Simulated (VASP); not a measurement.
# Mo2C3 (Fd-3m) in VASP: single point with PBE

Aim: the single point of Mo2C3 with PBE.

Everything below comes from runs of VASP 6.6.1. Logs are shortened: lines on timing, memory, paths and dates and some standing lists are left out, and cuts for length are marked.

### Step 1. The cell of the first run

The structure is cubic, space group Fd-3m (No. 227). Conventional cell: a = 8.809 Å, b = 8.809 Å, c = 8.809 Å, α = 90.00°, β = 90.00°, γ = 90.00°. Within 2.5 Å of Mo (site symmetry -3m) lie 2 C at 1.91 Å. C (site symmetry -43m) has 4 Mo at 1.91 Å within 2.5 Å. Within 4.1 Å of C (site symmetry -3m) lie 12 C at 3.11 to 3.65 Å and 6 Mo at 3.11 Å.

The cell was generated, and may not be a known phase.

### Step 2. Single point, PBE

Contents of INCAR:

```
SYSTEM = Mo2C3
PREC     = Accurate       ! precision mode
ENCUT    = 520            ! plane-wave cutoff, eV
EDIFF    = 1E-6           ! SCF threshold, eV
ISMEAR   = 0              ! smearing method
SIGMA    = 0.1            ! smearing width, eV
LREAL    = .FALSE.        ! projectors in reciprocal space
LASPH    = .TRUE.         ! aspherical terms in the spheres
NELM     = 80             ! most SCF steps
ALGO     = Normal         ! electronic algorithm
ISIF     = 2              ! what is computed and relaxed
LWAVE    = .FALSE.        ! write WAVECAR
LCHARG   = .FALSE.        ! write CHGCAR
GGA      = PE             ! functional
NBANDS   = 51             ! bands
```

Contents of KPOINTS:

```
Automatic mesh
0
G
  4 4 4
  0 0 0
```

Contents of POSCAR:

```
Mo2C3
1.0
    0.0000000000      4.4046001400      4.4046001400
    4.4046001400      0.0000000000      4.4046001400
    4.4046001400      4.4046001400      0.0000000000
Mo C
4 6
Direct
    0.1250000000      0.1250000000      0.1250000000
    0.1250000000      0.1250000000      0.6250000000
    0.1250000000      0.6250000000      0.1250000000
    0.6250000000      0.1250000000      0.1250000000
    0.0000000000      0.0000000000      0.0000000000
    0.2500000000      0.2500000000      0.2500000000
    0.6250000000      0.6250000000      0.6250000000
    0.6250000000      0.6250000000      0.1250000000
    0.6250000000      0.1250000000      0.6250000000
    0.1250000000      0.6250000000      0.6250000000
```

Potentials or basis: VASP PAW PBE potentials, release 64 (Mo_sv, C).

The run is started by

```
cat potpaw_PBE.64/Mo_sv/POTCAR potpaw_PBE.64/C/POTCAR > POTCAR
mpirun -np 1 vasp_std > vasp.out
```

OUTCAR:

```text
SYSTEM = Mo2C3
   PREC = Accurate
   ENCUT = 520
   EDIFF = 1E-6
   ISMEAR = 0
   LREAL = .FALSE.
   LASPH = .TRUE.
   NELM = 80
   ISIF = 2
   GGA = PE

 ion  position               nearest neighbor table
   1  0.125  0.125  0.125-   5 1.91   6 1.91   4 3.11   2 3.11   3 3.11   2 3.11   3 3.11   4 3.11

   2  0.125  0.125  0.625-   5 1.91   6 1.91   1 3.11   1 3.11   3 3.11   4 3.11   3 3.11   4 3.11

   3  0.125  0.625  0.125-   5 1.91   6 1.91   1 3.11   2 3.11   1 3.11   2 3.11   4 3.11   4 3.11

   4  0.625  0.125  0.125-   5 1.91   6 1.91   1 3.11   2 3.11   3 3.11   1 3.11   2 3.11   3 3.11

   5  0.000  0.000  0.000-   1 1.91   2 1.91   3 1.91   4 1.91
   6  0.250  0.250  0.250-   1 1.91   2 1.91   3 1.91   4 1.91
   7  0.625  0.625  0.625-
   8  0.625  0.625  0.125-
   9  0.625  0.125  0.625-
  10  0.125  0.625  0.625-

  LATTYP: Found a face centered cubic cell.
 ALAT       =     8.8092002800

  Lattice vectors:

 A1 = (   0.0000000000,   4.4046001400,   4.4046001400)
 A2 = (   4.4046001400,   0.0000000000,   4.4046001400)
 A3 = (   4.4046001400,   4.4046001400,   0.0000000000)

Analysis of symmetry for initial positions (statically):
=====================================================================
 Subroutine PRICEL returns:
 Original cell was already a primitive cell.

 Routine SETGRP: Setting up the symmetry group for a
 face centered cubic supercell.

 Subroutine GETGRP returns: Found 48 space group operations
 (whereof 24 operations were pure point group operations)
 out of a pool of 48 trial point group operations.

The static configuration has the point symmetry T_d .
 The point group associated with its full space group is O_h .

Analysis of symmetry for dynamics (positions and initial velocities):
=====================================================================
 Subroutine PRICEL returns:
 Original cell was already a primitive cell.

 Routine SETGRP: Setting up the symmetry group for a
 face centered cubic supercell.

 Subroutine GETGRP returns: Found 48 space group operations
 (whereof 24 operations were pure point group operations)
 out of a pool of 48 trial point group operations.

The dynamic configuration has the point symmetry T_d .
 The point group associated with its full space group is O_h .

 Subroutine INISYM returns: Found 48 space group operations
 (whereof 24 operations are pure point group operations),
 and found     1 'primitive' translations

----------------------------------------------------------------------------------------

                                     Primitive cell

  volume of cell :     170.9029

  direct lattice vectors                    reciprocal lattice vectors
     0.000000000  4.404600140  4.404600140    -0.113517682  0.113517682  0.113517682
     4.404600140  0.000000000  4.404600140     0.113517682 -0.113517682  0.113517682
     4.404600140  4.404600140  0.000000000     0.113517682  0.113517682 -0.113517682

  length of vectors
     6.229045255  6.229045255  6.229045255     0.196618394  0.196618394  0.196618394

  position of ions in fractional coordinates (direct lattice)
     0.125000000  0.125000000  0.125000000
     0.125000000  0.125000000  0.625000000
     0.125000000  0.625000000  0.125000000
     0.625000000  0.125000000  0.125000000
     0.000000000  0.000000000  0.000000000
     0.250000000  0.250000000  0.250000000
     0.625000000  0.625000000  0.625000000
     0.625000000  0.625000000  0.125000000
     0.625000000  0.125000000  0.625000000
     0.125000000  0.625000000  0.625000000

  ion indices of the primitive-cell ions
   primitive index   ion index
                 1           1
                 2           2
                 3           3
                 4           4
                 5           5
                 6           6
                 7           7
                 8           8
                 9           9
                10          10

----------------------------------------------------------------------------------------

 KPOINTS: Automatic mesh

Automatic generation of k-mesh.
 Grid dimensions read from file:
 generate k-points for:    4    4    4

 Generating k-lattice:

  Cartesian coordinates                     Fractional coordinates (reciprocal lattice)
    -0.028379421  0.028379421  0.028379421     0.250000000  0.000000000  0.000000000
     0.028379421 -0.028379421  0.028379421     0.000000000  0.250000000  0.000000000
     0.028379421  0.028379421 -0.028379421     0.000000000  0.000000000  0.250000000

  Length of vectors
     0.049154598  0.049154598  0.049154598

  Shift w.r.t. Gamma in fractional coordinates (k-lattice)
     0.000000000  0.000000000  0.000000000

 Subroutine IBZKPT returns following result:
 ===========================================

 Found      8 irreducible k-points:

 Following reciprocal coordinates:
            Coordinates               Weight
  0.000000  0.000000  0.000000      1.000000
  0.250000  0.000000  0.000000      8.000000
  0.500000  0.000000  0.000000      4.000000
  0.250000  0.250000  0.000000      6.000000
  0.500000  0.250000  0.000000     24.000000
 -0.250000  0.250000  0.000000     12.000000
  0.500000  0.500000  0.000000      3.000000
 -0.250000  0.500000  0.250000      6.000000
   k-points           NKPTS =      8   k-points in BZ     NKDIM =      8   number of bands    NBANDS=     51
   number of dos      NEDOS =    301   number of ions     NIONS =     10
   total plane-waves  NPLWV = 110592
   dimension x,y,z NGX =    48 NGY =   48 NGZ =   48
   dimension x,y,z NGXF=    96 NGYF=   96 NGZF=   96
   ions per type =               4   6
   NGX,Y,Z   is equivalent  to a cutoff of  12.81, 12.81, 12.81 a.u.
   NGXF,Y,Z  is equivalent  to a cutoff of  25.62, 25.62, 25.62 a.u.
 SYSTEM =  Mo2C3
   PREC   = accura    normal or accurate (medium, high low for compatibility)
   ISTART =      0    job   : 0-new  1-cont  2-samecut
   ICHARG =      2    charge: 1-file 2-atom 10-const
   ISPIN  =      1    spin polarized calculation?
   LNONCOLLINEAR =      F non collinear calculations
   LSORBIT =      F    spin-orbit coupling
   LASPH  =      T    aspherical Exc in radial PAW
   ENCUT  =  520.0 eV  38.22 Ry    6.18 a.u.  11.58 11.58 11.58*2*pi/ulx,y,z
   NELM   =     80;   NELMIN=  2; NELMDL= -5     # of ELM steps
   EDIFF  = 0.1E-05   stopping-criterion for ELM
   LREAL  =      F    real-space projection
[... 7 lines left out ...]
   TEBEG  =    0.0;   TEEND  =   0.0 temperature during run
   PSTRESS=    0.0 pullay stress
   NELECT =      80.0000    total number of electrons
   NUPDOWN=      -1.0000    fix difference up-down
   EMIN   =  10.00;   EMAX   =-10.00  energy-range for DOS
   EFERMI =   0.00;   METHOD = LEGACY
   ISMEAR =     0;   SIGMA  =   0.10  broadening in eV -4-tet -1-fermi 0-gaus
   EFERMI_NEDOS =   21; number of points for ismear=-14 and -15
   IALGO  =     38    algorithm
   IMIX   =      4    mixing-type and parameters
     AMIX     =   0.40;   BMIX     =  1.00
     AMIX_MAG =   1.60;   BMIX_MAG =  1.00
  volume/ion in A,a.u.               =      17.09       115.33
  Fermi-wavevector in a.u.,A,eV,Ry     =   1.271125  2.402078 21.983741  1.615759
  Thomas-Fermi vector in A             =   2.404075
   LORBIT       =      0    0 simple, 1 ext, 2 COOP (PROOUT), +10 PAW based schemes
   GGA     = PE    functional components
   LHFCALC =     F    Hartree Fock is set to
   AEXX    =    0.0000 exact exchange contribution
   IVDW    =     0    specifies the selected vdW correction
   LEPSILON=     F    determine dielectric tensor
   LRPA    =     F    only Hartree local field effects (RPA)
 non-spin polarized calculation
 Gauss-broadening in eV      SIGMA  =   0.10
  energy-cutoff  :      520.00
  volume of cell :      170.90
 maximum number of plane-waves:      4645
 NGX is ok and might be reduce to    48

 number of electron      80.0000006 magnetization

 Free energy of the ion-electron system (eV)
  ---------------------------------------------------
  ext. energy  EPLUGINS =         0.00000000
  ---------------------------------------------------
  free energy    TOTEN  =       -66.90383728 eV

  energy without entropy =      -66.84834802  energy(sigma->0) =      -66.87609265

 E-fermi :   4.5627     XC(G=0): -10.3426

 val. band max:        4.5167536126   @ k =  -0.2500   0.5000   0.2500
 cond. band min:       4.5678242043   @ k =   0.2500   0.0000   0.0000
 fundamental gap:      0.0510705917
 Fermi energy:         4.5627145853

 k-point     1 :       0.0000    0.0000    0.0000
  band No.  band energies     occupation
      1     -56.9863      2.00000
      2     -56.9324      2.00000
      3     -56.9324      2.00000
      4     -56.9324      2.00000
      5     -31.7912      2.00000
      6     -31.2901      2.00000
[... 43 lines left out ...]
     50       5.6297      0.00000
     51       5.6307      0.00000

 k-point     2 :       0.2500    0.0000    0.0000
  band No.  band energies     occupation
      1     -56.9807      2.00000
      2     -56.9381      2.00000
      3     -56.9324      2.00000
      4     -56.9324      2.00000
      5     -31.7351      2.00000
      6     -31.3211      2.00000
[... 43 lines left out ...]
     50       6.1867      0.00000
     51       6.2016      0.00000

 k-point     3 :       0.5000    0.0000    0.0000
  band No.  band energies     occupation
      1     -56.9729      2.00000
      2     -56.9459      2.00000
      3     -56.9324      2.00000
      4     -56.9324      2.00000
      5     -31.6610      2.00000
      6     -31.3716      2.00000
[... 259 lines left out ...]
     50       6.0818      0.00000
     51       6.1000      0.00000

 k-point     8 :      -0.2500    0.5000    0.2500
  band No.  band energies     occupation
      1     -56.9594      2.00000
      2     -56.9594      2.00000
      3     -56.9324      2.00000
      4     -56.9324      2.00000
      5     -31.5225      2.00000
      6     -31.5225      2.00000
[... 43 lines left out ...]
     50       6.1880      0.00000
     51       6.5006      0.00000

------------------------ aborting loop because EDIFF is reached ----------------------------------------

  FORCE on cell =-STRESS in cart. coord.  units (eV):
  Direction    XX          YY          ZZ          XY          YZ          ZX
  --------------------------------------------------------------------------------------
  -------------------------------------------------------------------------------------
  Total      -11.4992134    -11.4992134    -11.4992134     -0.0000000      0.0000000     -0.0000000
  in kB     -107.8026053   -107.8026053   -107.8026053     -0.0000000      0.0000000     -0.0000000
  external PRESSURE =    -107.8026053 kB  Pullay stress =       0.0000000 kB

 VOLUME and BASIS-vectors are now :
 -----------------------------------------------------------------------------
  energy-cutoff  :      520.00
  volume of cell :      170.90
      direct lattice vectors                 reciprocal lattice vectors
     0.000000000  4.404600140  4.404600140    -0.113517682  0.113517682  0.113517682
     4.404600140  0.000000000  4.404600140     0.113517682 -0.113517682  0.113517682
     4.404600140  4.404600140  0.000000000     0.113517682  0.113517682 -0.113517682

 POSITION                                       TOTAL-FORCE (eV/Angst)
 -----------------------------------------------------------------------------------
      1.10115      1.10115      1.10115        -0.000000      0.000000      0.000000
      3.30345      3.30345      1.10115        -0.000000      0.000000      0.000000
      3.30345      1.10115      3.30345        -0.000000      0.000000      0.000000
      1.10115      3.30345      3.30345        -0.000000      0.000000      0.000000
      0.00000      0.00000      0.00000         0.000000      0.000000      0.000000
      2.20230      2.20230      2.20230        -0.000000     -0.000000     -0.000000
      5.50575      5.50575      5.50575        -0.000000      0.000000      0.000000
      3.30345      3.30345      5.50575        -0.000000      0.000000      0.000000
      3.30345      5.50575      3.30345        -0.000000      0.000000      0.000000
      5.50575      3.30345      3.30345        -0.000000      0.000000      0.000000
 -----------------------------------------------------------------------------------
    total drift:                                0.000000      0.000000      0.000000

  FREE ENERGIE OF THE ION-ELECTRON SYSTEM (eV)
  ---------------------------------------------------
  free  energy   TOTEN  =       -66.9038372805 eV

  energy  without entropy=      -66.8483480224  energy(sigma->0) =      -66.87609265
```

Run time: 78 s. Hardware: 1 thread of Intel Xeon Platinum 8559C (Emerald Rapids), shared host; peak memory 0.33 GiB.

What came out:

| Quantity | Value |
| --- | --- |
| Free energy | -66.9038 eV |
| Pressure | -10.8 GPa |
| Band gap on the k mesh | zero (bands 40 and 41 overlap by 0.46 eV) |

Levels at points of the mesh, in eV from the Fermi level:
| k point | band 37 | band 38 | band 39 | band 40 | band 41 | band 42 | band 43 | band 44 |
| --- | --- | --- | --- | --- | --- | --- | --- | --- |
| (0.00, 0.00, 0.00) | -0.57 | -0.57 | -0.57 | -0.36 | -0.36 | -0.36 | -0.06 | 0.46 |
| (0.50, 0.00, 0.00) | -0.55 | -0.55 | -0.31 | -0.14 | -0.09 | -0.09 | 0.29 | 0.29 |
| (0.50, 0.50, 0.00) | -0.61 | -0.61 | 0.10 | 0.10 | 0.11 | 0.11 | 0.28 | 0.28 |

Caveat: the cell stands under tension.

The gap in the log of VASP goes by the Fermi energy; the results here count the filled bands.